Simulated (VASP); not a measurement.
# Na (Fm-3m) in VASP: a series of runs

The runs below take Na through single point, relaxation of cell and atoms, with LDA.

Program: VASP 6.6.1. These are calculated values, not measurements. Logs are shortened: lines on timing, memory, paths and dates and some standing lists are left out, and cuts for length are marked.

## 1. The cell of the first run

The structure is cubic, space group Fm-3m (No. 225). Conventional cell: a = 3.034 Å, b = 3.034 Å, c = 3.034 Å, α = 90.00°, β = 90.00°, γ = 90.00°. Within 2.8 Å of Na (site symmetry m-3m) lie 12 Na at 2.15 Å.

This isn't the form of Na at room conditions, which is bcc.

## 2. Single point, LDA

INCAR

```
SYSTEM = Na
PREC     = Accurate       ! precision mode
ENCUT    = 500            ! plane-wave cutoff, eV
EDIFF    = 1E-6           ! SCF threshold, eV
ISMEAR   = 0              ! smearing method
SIGMA    = 0.1            ! smearing width, eV
LREAL    = .FALSE.        ! projectors in reciprocal space
LASPH    = .TRUE.         ! aspherical terms in the spheres
NELM     = 120            ! most SCF steps
ALGO     = Normal         ! electronic algorithm
ISIF     = 2              ! what is computed and relaxed
LWAVE    = .FALSE.        ! write WAVECAR
LCHARG   = .TRUE.         ! write CHGCAR
LELF     = .TRUE.         ! ELF
LVHAR    = .TRUE.       
NBANDS   = 10             ! bands
GGA_COMPAT= .FALSE.
```

KPOINTS

```
regular mesh
0
G
  22 22 22
  0 0 0
```

POSCAR

```
Na
1.0
    0.0000000000      1.5168942263      1.5168942263
    1.5168942263      0.0000000000      1.5168942263
    1.5168942263      1.5168942263      0.0000000000
Na
1
Direct
    0.0000000000      0.0000000000      0.0000000000
```

Potentials or basis: VASP PAW LDA potentials, release 64 (Na_pv).

On the command line:

```console
$ cat potpaw_LDA.64/Na_pv/POTCAR > POTCAR
$ mpirun -np 1 vasp_std > vasp.out
```

OUTCAR:

```text
SYSTEM = Na
   PREC = Accurate
   ENCUT = 500
   EDIFF = 1E-6
   ISMEAR = 0
   LREAL = .FALSE.
   LASPH = .TRUE.
   NELM = 120
   ISIF = 2

 ion  position               nearest neighbor table
   1  0.000  0.000  0.000-

  LATTYP: Found a face centered cubic cell.
 ALAT       =     3.0337884526

  Lattice vectors:

 A1 = (   0.0000000000,   1.5168942263,   1.5168942263)
 A2 = (   1.5168942263,   0.0000000000,   1.5168942263)
 A3 = (   1.5168942263,   1.5168942263,   0.0000000000)

Analysis of symmetry for initial positions (statically):
=====================================================================
 Subroutine PRICEL returns:
 Original cell was already a primitive cell.

 Routine SETGRP: Setting up the symmetry group for a
 face centered cubic supercell.

 Subroutine GETGRP returns: Found 48 space group operations
 (whereof 48 operations were pure point group operations)
 out of a pool of 48 trial point group operations.

The static configuration has the point symmetry O_h .

Analysis of symmetry for dynamics (positions and initial velocities):
=====================================================================
 Subroutine PRICEL returns:
 Original cell was already a primitive cell.

 Routine SETGRP: Setting up the symmetry group for a
 face centered cubic supercell.

 Subroutine GETGRP returns: Found 48 space group operations
 (whereof 48 operations were pure point group operations)
 out of a pool of 48 trial point group operations.

The dynamic configuration has the point symmetry O_h .

 Subroutine INISYM returns: Found 48 space group operations
 (whereof 48 operations are pure point group operations),
 and found     1 'primitive' translations

----------------------------------------------------------------------------------------

                                     Primitive cell

  volume of cell :       6.9807

  direct lattice vectors                    reciprocal lattice vectors
     0.000000000  1.516894226  1.516894226    -0.329620874  0.329620874  0.329620874
     1.516894226  0.000000000  1.516894226     0.329620874 -0.329620874  0.329620874
     1.516894226  1.516894226  0.000000000     0.329620874  0.329620874 -0.329620874

  length of vectors
     2.145212388  2.145212388  2.145212388     0.570920100  0.570920100  0.570920100

  position of ions in fractional coordinates (direct lattice)
     0.000000000  0.000000000  0.000000000

  ion indices of the primitive-cell ions
   primitive index   ion index
                 1           1

[... 72 lines left out ...]
   LREAL  =      F    real-space projection
   EDIFFG = 0.1E-04   stopping-criterion for IOM
   NSW    =      0    number of steps for IOM
   IBRION =     -1    ionic relax: 0-MD 1-quasi-New 2-CG
   NFREE  =      0    steps in history (QN), initial steepest desc. (CG)
   ISIF   =      2    stress and relaxation
   ISYM   =      2    0-nonsym 1-usesym 2-fastsym
   POTIM  = 0.5000    time-step for ionic-motion
   TEBEG  =    0.0;   TEEND  =   0.0 temperature during run
   PSTRESS=    0.0 pullay stress
   NELECT =       7.0000    total number of electrons
   NUPDOWN=      -1.0000    fix difference up-down
   EMIN   =  10.00;   EMAX   =-10.00  energy-range for DOS
   EFERMI =   0.00;   METHOD = LEGACY
   ISMEAR =     0;   SIGMA  =   0.10  broadening in eV -4-tet -1-fermi 0-gaus
   EFERMI_NEDOS =   21; number of points for ismear=-14 and -15
   IALGO  =     38    algorithm
   IMIX   =      4    mixing-type and parameters
     AMIX     =   0.40;   BMIX     =  1.00
     AMIX_MAG =   1.60;   BMIX_MAG =  1.00
  volume/ion in A,a.u.               =       6.98        47.11
  Fermi-wavevector in a.u.,A,eV,Ry     =   1.638610  3.096524 36.532215  2.685042
  Thomas-Fermi vector in A             =   2.729554
   LORBIT       =      0    0 simple, 1 ext, 2 COOP (PROOUT), +10 PAW based schemes
   GGA     = CA    functional components
   LHFCALC =     F    Hartree Fock is set to
   AEXX    =    0.0000 exact exchange contribution
   IVDW    =     0    specifies the selected vdW correction
   LEPSILON=     F    determine dielectric tensor
   LRPA    =     F    only Hartree local field effects (RPA)
 non-spin polarized calculation
 Gauss-broadening in eV      SIGMA  =   0.10
  energy-cutoff  :      500.00
  volume of cell :        6.98
 maximum number of plane-waves:       190
   NGX =  7   NGY =  7   NGZ =  7

 number of electron       6.9999999 magnetization

 Free energy of the ion-electron system (eV)
  ---------------------------------------------------
  ext. energy  EPLUGINS =         0.00000000
  ---------------------------------------------------
  free energy    TOTEN  =         5.04170359 eV

  energy without entropy =        5.04301830  energy(sigma->0) =        5.04236094

 E-fermi :  14.3934     XC(G=0): -13.9314

 val. band max:       14.3712897730   @ k =   0.4545   0.4091   0.0455
 cond. band min:      14.4117188924   @ k =  -0.3182   0.2273   0.0000
 fundamental gap:      0.0404291194
 Fermi energy:        14.3933726104

 k-point     1 :       0.0000    0.0000    0.0000
  band No.  band energies     occupation
      1     -14.1198      2.00000
      2     -14.1198      2.00000
      3     -14.1198      2.00000
      4       5.7155      2.00000
      5      37.3968      0.00000
      6      37.3968      0.00000
      7      37.3968      0.00000
      8      40.5632      0.00000
      9      41.4926      0.00000
     10      49.2577      0.00000
[... 287 lines left out ...]
 k-point    24 :      -0.4545    0.0455    0.0000
  band No.  band energies     occupation
      1     -17.6995      2.00000
      2     -14.5202      2.00000
      3     -14.4626      2.00000
      4      15.2104      0.00000
      5      17.1853      0.00000
      6      33.3978      0.00000
      7      34.7051      0.00000
      8      40.5397      0.00000
      9      40.5795      0.00000
     10      48.9635      0.00000

 [... further k-points ...]
[... 5 lines left out ...]
  --------------------------------------------------------------------------------------
  -------------------------------------------------------------------------------------
  Total       13.1475301     13.1475301     13.1475301     -0.0000000     -0.0000000      0.0000000
  in kB     3017.5805162   3017.5805162   3017.5805162     -0.0000000     -0.0000000      0.0000000
  external PRESSURE =    3017.5805162 kB  Pullay stress =       0.0000000 kB

 VOLUME and BASIS-vectors are now :
 -----------------------------------------------------------------------------
  energy-cutoff  :      500.00
  volume of cell :        6.98
      direct lattice vectors                 reciprocal lattice vectors
     0.000000000  1.516894226  1.516894226    -0.329620874  0.329620874  0.329620874
     1.516894226  0.000000000  1.516894226     0.329620874 -0.329620874  0.329620874
     1.516894226  1.516894226  0.000000000     0.329620874  0.329620874 -0.329620874

 POSITION                                       TOTAL-FORCE (eV/Angst)
 -----------------------------------------------------------------------------------
      0.00000      0.00000      0.00000         0.000000      0.000000     -0.000000
 -----------------------------------------------------------------------------------
    total drift:                                0.000000      0.000000      0.000000

  FREE ENERGIE OF THE ION-ELECTRON SYSTEM (eV)
  ---------------------------------------------------
  free  energy   TOTEN  =         5.0417035875 eV

  energy  without entropy=        5.0430182970  energy(sigma->0) =        5.04236094
```

stdout:

```text
POSCAR found type information on POSCAR Na
 POSCAR found :  1 types and       1 ions
 scaLAPACK will be used
 LDA part: xc-table for (Slater(with rela. corr.)+CA(PZ))
 , standard interpolation
 POSCAR, INCAR and KPOINTS ok, starting setup
 FFT: planning ... GRIDC
 FFT: planning ... GRID_SOFT
 FFT: planning ... GRID
 WAVECAR not read
 entering main loop
```

It used 8.9 s of CPU time on 1 thread of Intel(R) Xeon(R) Processor (Emerald Rapids) (shared host).

Results:

* Free energy: 5.0417 eV
* Pressure: 301.8 GPa
* Band gap on the k mesh: zero (an odd number of electrons rules out a gap without spin polarisation)

Levels at points of the mesh, in eV from the Fermi level:
```
           k point  band 2  band 3  band 4  band 5  band 6  band 7
(0.00, 0.00, 0.00)  -28.51  -28.51   -8.68   23.00   23.00   23.00
(0.50, 0.00, 0.00)  -28.86  -28.86    1.56    1.90   20.21   20.21
(0.50, 0.50, 0.00)  -29.58  -29.58    1.13    5.94    8.65   21.01
```

Caveat: the cell stands under pressure.

## 3. Relaxation of cell and atoms, LDA, target pressure 120 GPa, at which the enthalpy is minimised

This run uses another cell than the first one, of 8.11 Å³/atom.

INCAR

```
SYSTEM = Na
PREC = Accurate
ENCUT = 500
EDIFF = 1E-7
ISMEAR = 0
SIGMA = 0.1
LREAL = .FALSE.
LASPH = .TRUE.
NELM = 120
ALGO = Normal
ISIF = 3
LWAVE = .FALSE.
LCHARG = .FALSE.
GGA = CA
IBRION = 2
NSW = 70
EDIFFG = -0.004
PSTRESS = 1200.0
GGA_COMPAT = .FALSE.
NELMIN = 4
```

KPOINTS

```
Automatic mesh
0
G
  22 22 22
  0 0 0
```

POSCAR

```
Na
1.0
    0.0000000000      1.5948401036      1.5948401036
    1.5948401036      0.0000000000      1.5948401036
    1.5948401036      1.5948401036      0.0000000000
Na
1
Direct
    0.0000000000      0.0000000000      0.0000000000
```

Potentials or basis: VASP PAW LDA potentials, release 64 (Na_pv).

On the command line:

```console
$ cat potpaw_LDA.64/Na_pv/POTCAR > POTCAR
$ mpirun -np 1 vasp_std > vasp.out
```

Run time: 80 s. Hardware: 1 thread of Intel Xeon 8481C, shared host; peak memory 0.12 GiB.

The run converged. Its results:

| Property | Result |
| --- | --- |
| Free energy | 1.6897 eV |
| Relaxed volume | 9.76 Å³/atom |
| Relaxed cell | a = 2.399 Å, b = 2.399 Å, c = 2.399 Å, α = 60.00°, β = 60.00°, γ = 60.00° |
| Space group after relaxing (to 0.1 Å) | Fm-3m (No. 225) |
| Energy change on relaxing (the run minimises the enthalpy) | -1604.4 meV/atom |
| Ionic steps | 18 |
| Pressure after relaxing | 120.0 GPa |
| Band gap on the k mesh | zero (an odd number of electrons rules out a gap without spin polarisation) |

Step by step:
| step | energy change (eV) | largest force (eV/Å) | pressure (GPa) | volume (Å³) |
| --- | --- | --- | --- | --- |
| 1 | 0.0000 | 0.0000 | 201.10 | 8.11 |
| 2 | -3.4968 | 0.0000 | 41.73 | 13.95 |
| 3 | -1.7636 | 0.0000 | 112.62 | 9.98 |
| 4 | -1.6191 | 0.0000 | 119.33 | 9.78 |
| 5 | -1.5927 | 0.0000 | 120.67 | 9.74 |
| 6 | -1.5930 | 0.0000 | 120.55 | 9.74 |
| 7 | -1.5941 | 0.0000 | 120.49 | 9.75 |
| 8 | -1.5941 | 0.0000 | 120.50 | 9.75 |
| 9 | -1.5942 | 0.0000 | 120.50 | 9.75 |
| 10 | -1.5942 | 0.0000 | 120.49 | 9.75 |
| 11 | -1.5943 | 0.0000 | 120.49 | 9.75 |
| 12 | -1.5945 | 0.0000 | 120.48 | 9.75 |
| 13 | -1.5949 | 0.0000 | 120.46 | 9.75 |
| 14 | -1.5957 | 0.0000 | 120.42 | 9.75 |
| 15 | -1.5972 | 0.0000 | 120.34 | 9.75 |
| 16 | -1.6004 | 0.0000 | 120.19 | 9.75 |
| 17 | -1.6066 | 0.0000 | 119.89 | 9.76 |
| 18 | -1.6044 | 0.0000 | 120.04 | 9.76 |

Final structure:
```cif
data_structure
_symmetry_space_group_name_H-M 'P 1'
_symmetry_Int_Tables_number 1
_cell_length_a 2.3987
_cell_length_b 2.3987
_cell_length_c 2.3987
_cell_angle_alpha 60.000
_cell_angle_beta 60.000
_cell_angle_gamma 60.000
_cell_volume 9.76
loop_
_atom_site_label
_atom_site_type_symbol
_atom_site_fract_x
_atom_site_fract_y
_atom_site_fract_z
_atom_site_occupancy
Na1 Na 0.00000 0.00000 0.00000 1
```

Levels at points of the mesh, in eV from the Fermi level:
```csv
k point,band 1,band 2,band 3,band 4,band 5,band 6,band 7
"(0.00, 0.00, 0.00)",-26.52,-26.52,-26.52,-7.50,20.60,20.60,20.60
"(0.50, 0.00, 0.00)",-28.30,-26.70,-26.70,1.09,2.05,18.36,18.36
"(0.50, 0.50, 0.00)",-28.10,-27.06,-27.06,2.50,4.51,9.15,17.17
```

Caveat: the cell is relaxed towards a set pressure, so the run minimises the enthalpy, not the energy; the volume moved by over 15 % at a fixed basis, so the end points are rough.

## 4. Relaxation of cell and atoms, LDA, target pressure 120 GPa, at which the enthalpy is minimised

This run uses another cell than the first one, of 9.75 Å³/atom.

INCAR

```
SYSTEM = Na
PREC = Accurate ; ENCUT = 500
EDIFF = 1E-7 ; ISMEAR = 0
SIGMA = 0.1 ; LREAL = .False.
LASPH = .True. ; NELM = 120
ALGO = Normal ; ISIF = 3
LWAVE = .False. ; LCHARG = .False.
IBRION = 2 ; NSW = 70
EDIFFG = -0.004 ; PSTRESS = 1200.0
GGA_COMPAT = .False. ; NELMIN = 4
```

KPOINTS

```
regular mesh
0
Gamma
  22 22 22
  0 0 0
```

POSCAR

```
Na
1.0
    0.0000000000      1.6956552905      1.6956552905
    1.6956552905      0.0000000000      1.6956552905
    1.6956552905      1.6956552905      0.0000000000
Na
1
Direct
    0.0000000000      0.0000000000      0.0000000000
```

On the command line:

```console
$ cat potpaw_LDA.64/Na_pv/POTCAR > POTCAR
$ mpirun -np 1 vasp_std > vasp.out
```

Run time: 43 s. Hardware: 1 thread of Intel Xeon (Emerald Rapids), shared host; peak memory 0.12 GiB.

Results (log left out):

```yaml
Free_energy: 1.6770 eV
Relaxed_volume: 9.77 Å³/atom
Relaxed_cell: a = 2.400 Å, b = 2.400 Å, c = 2.400 Å, α = 60.00°, β = 60.00°, γ = 60.00°
Space_group_after_relaxing_to_0.1_Å: Fm-3m (No. 225)
Energy_change_on_relaxing_the_run_minimises_the_enthalpy: -16.0 meV/atom
Ionic_steps: 5
Pressure_after_relaxing: 120.0 GPa
Band_gap_on_the_k_mesh: zero (an odd number of electrons rules out a gap without spin polarisation)
```

The path:
```csv
step,energy change (eV),largest force (eV/Å),pressure (GPa),volume (Å³)
1,0.0000,0.0000,120.69,9.75
2,-0.0444,0.0000,118.62,9.81
3,-0.0149,0.0000,120.12,9.77
4,-0.0172,0.0000,119.88,9.77
5,-0.0160,0.0000,119.96,9.77
```

Final structure:
```
Na
1.0
     0.00000    1.69689    1.69689
     1.69689    0.00000    1.69689
     1.69689    1.69689    0.00000
Na
1
Direct
  0.00000 0.00000 0.00000
```

Levels at points of the mesh, in eV from the Fermi level:
| k point | band 1 | band 2 | band 3 | band 4 | band 5 | band 6 | band 7 |
| --- | --- | --- | --- | --- | --- | --- | --- |
| (0.00, 0.00, 0.00) | -26.52 | -26.52 | -26.52 | -7.49 | 20.59 | 20.59 | 20.59 |
| (0.50, 0.00, 0.00) | -28.28 | -26.69 | -26.69 | 1.09 | 2.05 | 18.35 | 18.35 |
| (0.50, 0.50, 0.00) | -28.09 | -27.05 | -27.05 | 2.50 | 4.51 | 9.15 | 17.16 |

Caveat: the cell is relaxed towards a set pressure, so the run minimises the enthalpy, not the energy.

## 5. Single point, LDA

This run uses another cell than the first one, of 6.26 Å³/atom.

INCAR

```
SYSTEM = Na
PREC = Accurate
ENCUT = 500
EDIFF = 1E-6
ISMEAR = 0
SIGMA = 0.1
LREAL = .FALSE.
LASPH = .TRUE.
NELM = 120
ALGO = Normal
ISIF = 2
LWAVE = .FALSE.
LCHARG = .TRUE.
LELF = .TRUE.
LVHAR = .TRUE.
NBANDS = 10
GGA_COMPAT = .FALSE.
```

KPOINTS

```
regular mesh
0
G
  22 22 22
  0 0 0
```

POSCAR

```
Na
1.0
    0.0000000000      1.4626402818      1.4626402818
    1.4626402818      0.0000000000      1.4626402818
    1.4626402818      1.4626402818      0.0000000000
Na
1
Direct
    0.0000000000      0.0000000000      0.0000000000
```

On the command line:

```console
$ cat potpaw_LDA.64/Na_pv/POTCAR > POTCAR
$ mpirun -np 1 vasp_std > vasp.out
```

Run time: 8 s. Hardware: 1 thread of Intel Xeon (Emerald Rapids), shared host; peak memory 0.12 GiB.

Results (log left out):

| Property | Result |
| --- | --- |
| Free energy | 6.6169 eV |
| Pressure | 402.4 GPa |
| Band gap on the k mesh | zero (an odd number of electrons rules out a gap without spin polarisation) |

Levels at points of the mesh, in eV from the Fermi level:
| k point | band 2 | band 3 | band 4 | band 5 | band 6 | band 7 |
| --- | --- | --- | --- | --- | --- | --- |
| (0.00, 0.00, 0.00) | -29.34 | -29.34 | -8.91 | 23.77 | 23.77 | 23.77 |
| (0.50, 0.00, 0.00) | -29.76 | -29.76 | 1.82 | 1.83 | 20.77 | 20.77 |
| (0.50, 0.50, 0.00) | -30.65 | -30.65 | 0.49 | 6.57 | 8.30 | 22.45 |

Caveat: atoms lie so close that the PAW spheres overlap strongly, which falsifies energies and pressures; the cell stands under pressure.

## 6. Overview

```csv
task,cell,gap on the mesh (eV),pressure (GPa)
single point,"a = 2.145 Å, angles 60.0°, 1 atom",none,301.8
relaxation of cell and atoms,"relaxed to 120 GPa from a = 2.255 Å, angles 60.0°, 1 atom",none,120.0
relaxation of cell and atoms,"relaxed to 120 GPa from a = 2.398 Å, angles 60.0°, 1 atom",none,120.0
single point,"a = 2.068 Å, angles 60.0°, 1 atom",none,402.4
```

Alike in all rows: level LDA; potentials or basis VASP PAW LDA potentials, release 64 (Na_pv); no spin polarisation; k mesh 22 × 22 × 22; cutoff (eV) 500; smearing gaussian 0.1 eV.

Caveats: the cell stands under pressure (at least some runs); the cell is relaxed towards a set pressure, so the run minimises the enthalpy, not the energy (at least some runs); the volume moved by over 15 % at a fixed basis, so the end points are rough (at least some runs); atoms lie so close that the PAW spheres overlap strongly, which falsifies energies and pressures (at least some runs).

Total energies depend on the potentials used, so only differences within one code and one set of settings carry meaning.

The gap in the log of VASP goes by the Fermi energy; the results here count the filled bands.